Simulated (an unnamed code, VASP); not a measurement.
**As3Se in VASP and in the unnamed code**

```xyz
8
Lattice="5.2604 0.0000 0.0000 -2.6302 4.5556 0.0000 0.0000 0.0000 9.2999" Properties=species:S:1:pos:R:3 pbc="T T T"
As    0.0000    0.0000    2.3250
As    0.0000    0.0000    6.9749
As    0.0000    3.0371    5.4218
As    2.6302    1.5185    0.7719
As    0.0000    3.0371    8.5280
As    2.6302    1.5185    3.8780
Se    0.0000    3.0371    2.3250
Se    2.6302    1.5185    6.9749
```

Change from the starting cell: species swapped into the K3As type (P6_3/mmc, No. 194).

Alike in both runs: task relaxation of cell and atoms; functional PBE; k mesh 4 × 4 × 2; occupations gaussian, width 0.2 eV; no spin polarisation.

|  | VASP | unnamed code |
| --- | --- | --- |
| version | VASP 6.6.1 | unnamed code |
| potentials or method | VASP PAW PBE potentials, release 64 (As, Se), cutoff 600 eV | scalar-relativistic, plane waves, PAW |
| valence electrons in the cell | 42 | 122 |

```tsv
	VASP	unnamed code	unnamed code less VASP
gap on the k mesh at the Fermi level, each at its own relaxed structure (eV)	none	none	-
relaxed volume (Å³/atom)	20.93	21.11	+0.181
relaxed length of the cell vector where the two differ most in proportion (Å)	8.243	7.762	-0.4817
```

A gap of «none» marks a metal or a gap that the smearing closes. One of these differences is far larger than is usual between the two programs; its cause wasn't traced. VASP's potentials hold 42 valence electrons a cell and the unnamed code's 122, so a difference there can come from the potentials and not from the codes.

Noted on VASP's run: the volume moved by over 15 %.

How long it took:

|  | VASP | unnamed code |
| --- | --- | --- |
| wall time | not given | 176 s |
| run on | 1 core | 1 thread |
| processor | Intel Xeon 8259CL | AMD EPYC 7571 |
| launch command | `mpirun -np 1 vasp_std > vasp.out` | `dft run input.yaml --threads 1 --pin off --max-ram 2560MiB --backend cpu --events-out ev --progress --plain --runs-dir out` |

Each run was timed once on a shared host, so it is rough. The unnamed code's time covers its whole relaxation, of 10 steps. The unnamed code was a development build. These times show the scale of the cost.
